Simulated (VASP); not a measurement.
# Si4Br3 (Amm2) in VASP: single point with PBE

Aim: the single point of Si4Br3 with PBE.

All numbers are computed with VASP 6.6.1; they aren't measurements. Logs are shortened: lines on timing, memory, paths and dates and some standing lists are left out, and cuts for length are marked.

## 1. The cell of the first run

Symmetry: Amm2, No. 38, orthorhombic system. Conventional cell: a = 5.902 Å, b = 6.663 Å, c = 9.825 Å, α = 90.00°, β = 90.00°, γ = 90.00°. Si (site symmetry m) has 2 Si at 2.29 to 2.37 Å and 3 Br at 2.52 to 2.94 Å within 3.0 Å. Si (site symmetry mm2) has 1 Si at 2.41 Å and 1 Br at 2.62 Å within 3.2 Å. Within 3.1 Å of Si (site symmetry mm2) lie 3 Si at 2.37 to 2.41 Å. Within 3.5 Å of Br (site symmetry m) lie 4 Si at 2.52 to 3.37 Å and 2 Br at 3.25 to 3.42 Å. Within 3.5 Å of Br (site symmetry mm2) lie 5 Si at 2.62 to 3.33 Å.

The cell was generated, and may not be a known phase.

## 2. Single point, PBE

Input file INCAR:

```
SYSTEM = Si4Br3
ALGO = Normal
EDIFF = 1E-6
ENCUT = 500
GGA = PE
GGA_COMPAT = .False.
ISIF = 2
ISMEAR = 0
LASPH = .True.
LCHARG = .False.
LREAL = .False.
LWAVE = .False.
NBANDS = 28
NELM = 120
PREC = Accurate
SIGMA = 0.2
```

Input file KPOINTS:

```
k-points
0
Gamma
  3 3 3
  0 0 0
```

Input file POSCAR:

```
Si4Br3
1.0
    5.9021809783      0.0000000000      0.0000000000
    0.0000000000      3.3316453169      4.9125196870
    0.0000000000     -3.3316453169      4.9125196870
Si Br
4 3
Direct
    0.6941381842      0.3453119338      0.3453119338
    0.3058618158      0.3453119338      0.3453119338
    0.5000000000      0.8881896785      0.8881896785
    0.5000000000      0.1339069157      0.1339069157
    0.0000000000      0.6445913912      0.1318538186
    0.0000000000      0.1318538186      0.6445913912
    0.5000000000      0.6212114585      0.6212114585
```

Potentials or basis: VASP PAW PBE potentials, release 64 (Si, Br).

Launch:

```
$ cat potpaw_PBE.64/Si/POTCAR potpaw_PBE.64/Br/POTCAR > POTCAR
$ mpirun -np 1 vasp_std > vasp.out
```

OUTCAR:

```text
SYSTEM = Si4Br3
   EDIFF = 1E-6
   ENCUT = 500
   GGA = PE
   ISIF = 2
   ISMEAR = 0
   LASPH = .True.
   LREAL = .False.
   NELM = 120
   PREC = Accurate

 ion  position               nearest neighbor table
   1  0.694  0.345  0.345-   2 2.29   4 2.37   5 2.52   6 2.52   7 2.94
   2  0.306  0.345  0.345-   1 2.29   4 2.37   5 2.52   6 2.52   7 2.94
   3  0.500  0.888  0.888-   4 2.41   7 2.62
   4  0.500  0.134  0.134-   1 2.37   2 2.37   3 2.41
   5  0.000  0.645  0.132-   1 2.52   2 2.52
   6  0.000  0.132  0.645-   1 2.52   2 2.52
   7  0.500  0.621  0.621-   3 2.62   2 2.94   1 2.94

  LATTYP: Found a base centered orthorhombic cell.
 ALAT       =     6.6632906338
 B/A-ratio  =     1.4745026015
 C/A-ratio  =     0.8857757079

  Lattice vectors:

 A1 = (   0.0000000000,   3.3316453169,  -4.9125196870)
 A2 = (   0.0000000000,   3.3316453169,   4.9125196870)
 A3 = (   5.9021809783,   0.0000000000,   0.0000000000)

Analysis of symmetry for initial positions (statically):
=====================================================================
 Subroutine PRICEL returns:
 Original cell was already a primitive cell.

 Routine SETGRP: Setting up the symmetry group for a
 base centered orthorhombic supercell.

 Subroutine GETGRP returns: Found  4 space group operations
 (whereof  4 operations were pure point group operations)
 out of a pool of  8 trial point group operations.

The static configuration has the point symmetry C_2v.

Analysis of symmetry for dynamics (positions and initial velocities):
=====================================================================
 Subroutine PRICEL returns:
 Original cell was already a primitive cell.

 Routine SETGRP: Setting up the symmetry group for a
 base centered orthorhombic supercell.

 Subroutine GETGRP returns: Found  4 space group operations
 (whereof  4 operations were pure point group operations)
 out of a pool of  8 trial point group operations.

The dynamic configuration has the point symmetry C_2v.

 Subroutine INISYM returns: Found  4 space group operations
 (whereof  4 operations are pure point group operations),
 and found     1 'primitive' translations

----------------------------------------------------------------------------------------

                                     Primitive cell

  volume of cell :     193.1993

  direct lattice vectors                    reciprocal lattice vectors
     5.902180978  0.000000000  0.000000000     0.169428895  0.000000000  0.000000000
     0.000000000  3.331645317  4.912519687     0.000000000  0.150075999  0.101780763
     0.000000000 -3.331645317  4.912519687     0.000000000 -0.150075999  0.101780763

  length of vectors
     5.902180978  5.935714800  5.935714800     0.169428895  0.181334302  0.181334302

  position of ions in fractional coordinates (direct lattice)
     0.694138184  0.345311934  0.345311934
     0.305861816  0.345311934  0.345311934
     0.500000000  0.888189678  0.888189678
     0.500000000  0.133906916  0.133906916
     0.000000000  0.644591391  0.131853819
     0.000000000  0.131853819  0.644591391
     0.500000000  0.621211458  0.621211458

  ion indices of the primitive-cell ions
   primitive index   ion index
                 1           1
                 2           2
                 3           3
                 4           4
                 5           5
                 6           6
                 7           7

----------------------------------------------------------------------------------------

 KPOINTS: k-points

Automatic generation of k-mesh.
 Grid dimensions read from file:
 generate k-points for:    3    3    3

 Generating k-lattice:

  Cartesian coordinates                     Fractional coordinates (reciprocal lattice)
     0.056476298  0.000000000  0.000000000     0.333333333  0.000000000  0.000000000
     0.000000000  0.050025333  0.033926921     0.000000000  0.333333333  0.000000000
     0.000000000 -0.050025333  0.033926921     0.000000000  0.000000000  0.333333333

  Length of vectors
     0.056476298  0.060444767  0.060444767

  Shift w.r.t. Gamma in fractional coordinates (k-lattice)
     0.000000000  0.000000000  0.000000000

 Subroutine IBZKPT returns following result:
 ===========================================

 Found      8 irreducible k-points:

 Following reciprocal coordinates:
            Coordinates               Weight
  0.000000  0.000000  0.000000      1.000000
  0.333333  0.000000  0.000000      2.000000
  0.000000  0.333333  0.000000      4.000000
  0.333333  0.333333  0.000000      8.000000
  0.000000  0.333333  0.333333      2.000000
  0.333333  0.333333  0.333333      4.000000
  0.000000 -0.333333  0.333333      2.000000
  0.333333 -0.333333  0.333333      4.000000
   k-points           NKPTS =      8   k-points in BZ     NKDIM =      8   number of bands    NBANDS=     28
   number of dos      NEDOS =    301   number of ions     NIONS =      7
   total plane-waves  NPLWV = 110592
   dimension x,y,z NGX =    48 NGY =   48 NGZ =   48
   dimension x,y,z NGXF=    96 NGYF=   96 NGZF=   96
   ions per type =               4   3
   NGX,Y,Z   is equivalent  to a cutoff of  13.52, 13.44, 13.44 a.u.
   NGXF,Y,Z  is equivalent  to a cutoff of  27.04, 26.89, 26.89 a.u.
 SYSTEM =  Si4Br3
   PREC   = accura    normal or accurate (medium, high low for compatibility)
   ISTART =      0    job   : 0-new  1-cont  2-samecut
   ICHARG =      2    charge: 1-file 2-atom 10-const
   ISPIN  =      1    spin polarized calculation?
   LNONCOLLINEAR =      F non collinear calculations
   LSORBIT =      F    spin-orbit coupling
   LASPH  =      T    aspherical Exc in radial PAW
   ENCUT  =  500.0 eV  36.75 Ry    6.06 a.u.  10.76 10.82 10.82*2*pi/ulx,y,z
   NELM   =    120;   NELMIN=  2; NELMDL= -5     # of ELM steps
   EDIFF  = 0.1E-05   stopping-criterion for ELM
   LREAL  =      F    real-space projection
   EDIFFG = 0.1E-04   stopping-criterion for IOM
   NSW    =      0    number of steps for IOM
   IBRION =     -1    ionic relax: 0-MD 1-quasi-New 2-CG
   NFREE  =      0    steps in history (QN), initial steepest desc. (CG)
   ISIF   =      2    stress and relaxation
   ISYM   =      2    0-nonsym 1-usesym 2-fastsym
   POTIM  = 0.5000    time-step for ionic-motion
   TEBEG  =    0.0;   TEEND  =   0.0 temperature during run
   PSTRESS=    0.0 pullay stress
   NELECT =      37.0000    total number of electrons
   NUPDOWN=      -1.0000    fix difference up-down
   EMIN   =  10.00;   EMAX   =-10.00  energy-range for DOS
   EFERMI =   0.00;   METHOD = LEGACY
   ISMEAR =     0;   SIGMA  =   0.20  broadening in eV -4-tet -1-fermi 0-gaus
   EFERMI_NEDOS =   21; number of points for ismear=-14 and -15
   IALGO  =     38    algorithm
   IMIX   =      4    mixing-type and parameters
     AMIX     =   0.40;   BMIX     =  1.00
     AMIX_MAG =   1.60;   BMIX_MAG =  1.00
  volume/ion in A,a.u.               =      27.60       186.25
  Fermi-wavevector in a.u.,A,eV,Ry     =   0.943641  1.783223 12.115425  0.890459
  Thomas-Fermi vector in A             =   2.071368
   LORBIT       =      0    0 simple, 1 ext, 2 COOP (PROOUT), +10 PAW based schemes
   GGA     = PE    functional components
   LHFCALC =     F    Hartree Fock is set to
   AEXX    =    0.0000 exact exchange contribution
   IVDW    =     0    specifies the selected vdW correction
   LEPSILON=     F    determine dielectric tensor
   LRPA    =     F    only Hartree local field effects (RPA)
 non-spin polarized calculation
 Gauss-broadening in eV      SIGMA  =   0.20
  energy-cutoff  :      500.00
  volume of cell :      193.20
 maximum number of plane-waves:      4920
 NGX is ok and might be reduce to    48

 number of electron      36.9999999 magnetization

 Free energy of the ion-electron system (eV)
  ---------------------------------------------------
  ext. energy  EPLUGINS =         0.00000000
  ---------------------------------------------------
  free energy    TOTEN  =       -23.52877064 eV

  energy without entropy =      -23.47435773  energy(sigma->0) =      -23.50156418

 E-fermi :   3.0684     XC(G=0):  -8.3575

 val. band max:        2.9271175237   @ k =   0.3333   0.3333   0.0000
 cond. band min:       3.1362653562   @ k =   0.0000   0.3333   0.0000
 fundamental gap:      0.2091478324
 Fermi energy:         3.0684268250

 k-point     1 :       0.0000    0.0000    0.0000
  band No.  band energies     occupation
      1     -13.5641      2.00000
      2     -12.7752      2.00000
      3     -12.1782      2.00000
      4      -7.0415      2.00000
      5      -4.9924      2.00000
      6      -4.6050      2.00000
[... 20 lines left out ...]
     27       7.8505      0.00000
     28       8.0263      0.00000

 k-point     2 :       0.3333    0.0000    0.0000
  band No.  band energies     occupation
      1     -13.5291      2.00000
      2     -12.7711      2.00000
      3     -12.2086      2.00000
      4      -7.3051      2.00000
      5      -4.8636      2.00000
      6      -4.2231      2.00000
[... 20 lines left out ...]
     27       7.7426      0.00000
     28       8.2118      0.00000

 k-point     3 :       0.0000    0.3333    0.0000
  band No.  band energies     occupation
      1     -13.4126      2.00000
      2     -12.9656      2.00000
      3     -12.1705      2.00000
      4      -7.0861      2.00000
      5      -4.7145      2.00000
      6      -4.4791      2.00000
[... 20 lines left out ...]
     27       8.0217      0.00000
     28       8.4903      0.00000

 k-point     4 :       0.3333    0.3333    0.0000
  band No.  band energies     occupation
      1     -13.3833      2.00000
      2     -12.9569      2.00000
      3     -12.1914      2.00000
      4      -7.3305      2.00000
      5      -4.8479      2.00000
      6      -4.1688      2.00000
[... 82 lines left out ...]
     27       7.8425      0.00000
     28       8.2933      0.00000

 k-point     7 :       0.0000   -0.3333    0.3333
  band No.  band energies     occupation
      1     -13.3913      2.00000
      2     -12.9790      2.00000
      3     -12.1692      2.00000
      4      -7.0893      2.00000
      5      -5.0531      2.00000
      6      -4.4265      2.00000
[... 20 lines left out ...]
     27       8.1499      0.00000
     28       8.4034      0.00000

 k-point     8 :       0.3333   -0.3333    0.3333
  band No.  band energies     occupation
      1     -13.3705      2.00000
      2     -12.9663      2.00000
      3     -12.1795      2.00000
      4      -7.3030      2.00000
      5      -5.3742      2.00000
      6      -4.1663      2.00000
[... 20 lines left out ...]
     27       8.0505      0.00000
     28       8.2413      0.00000

------------------------ aborting loop because EDIFF is reached ----------------------------------------

  FORCE on cell =-STRESS in cart. coord.  units (eV):
  Direction    XX          YY          ZZ          XY          YZ          ZX
  --------------------------------------------------------------------------------------
  -------------------------------------------------------------------------------------
  Total       -0.1781279     -0.1698455      0.4209694      0.0000000      0.0000000      0.0000000
  in kB       -1.4771916     -1.4085067      3.4910459      0.0000000      0.0000000      0.0000000
  external PRESSURE =       0.2017825 kB  Pullay stress =       0.0000000 kB

 VOLUME and BASIS-vectors are now :
 -----------------------------------------------------------------------------
  energy-cutoff  :      500.00
  volume of cell :      193.20
      direct lattice vectors                 reciprocal lattice vectors
     5.902180978  0.000000000  0.000000000     0.169428895  0.000000000  0.000000000
     0.000000000  3.331645317  4.912519687     0.000000000  0.150075999  0.101780763
     0.000000000 -3.331645317  4.912519687     0.000000000 -0.150075999  0.101780763

 POSITION                                       TOTAL-FORCE (eV/Angst)
 -----------------------------------------------------------------------------------
      4.09693      0.00000      3.39270        -0.026131     -0.000000      0.010180
      1.80525      0.00000      3.39270         0.026131     -0.000000      0.010180
      2.95109      0.00000      8.72650         0.000000     -0.000000     -0.023423
      2.95109      0.00000      1.31564         0.000000     -0.000000      0.039540
      0.00000      1.70826      3.81430         0.000000      0.036916     -0.001445
      0.00000     -1.70826      3.81430         0.000000     -0.036916     -0.001445
      2.95109      0.00000      6.10343         0.000000     -0.000000     -0.033588
 -----------------------------------------------------------------------------------
    total drift:                               -0.000000     -0.000000      0.000103

  FREE ENERGIE OF THE ION-ELECTRON SYSTEM (eV)
  ---------------------------------------------------
  free  energy   TOTEN  =       -23.5287706399 eV

  energy  without entropy=      -23.4743577278  energy(sigma->0) =      -23.50156418
```

Run time: 47 s. Hardware: 1 thread of Intel Xeon 8481C, shared host; peak memory 0.32 GiB.

What came out:

| Quantity | Value |
| --- | --- |
| Free energy | -23.5288 eV |
| Pressure | 0.0 GPa |
| Largest force | 0.040 eV/Å |
| Band gap on the k mesh | zero (an odd number of electrons rules out a gap without spin polarisation) |

Forces on the atoms (eV/Å):
```
Si  -0.026  0.000  0.010
Si   0.026  0.000  0.010
Si   0.000  0.000 -0.023
Si   0.000  0.000  0.040
Br   0.000  0.037 -0.001
Br   0.000 -0.037 -0.001
Br   0.000  0.000 -0.034
```

Caveat: the k points lie up to 0.38 Å⁻¹ apart, too coarse for converged energies and pressures of a metal; an odd number of electrons without spin polarisation forces a metal; a magnetic or distorted state may lie lower.

The gap in the log of VASP goes by the Fermi energy; the results here count the filled bands.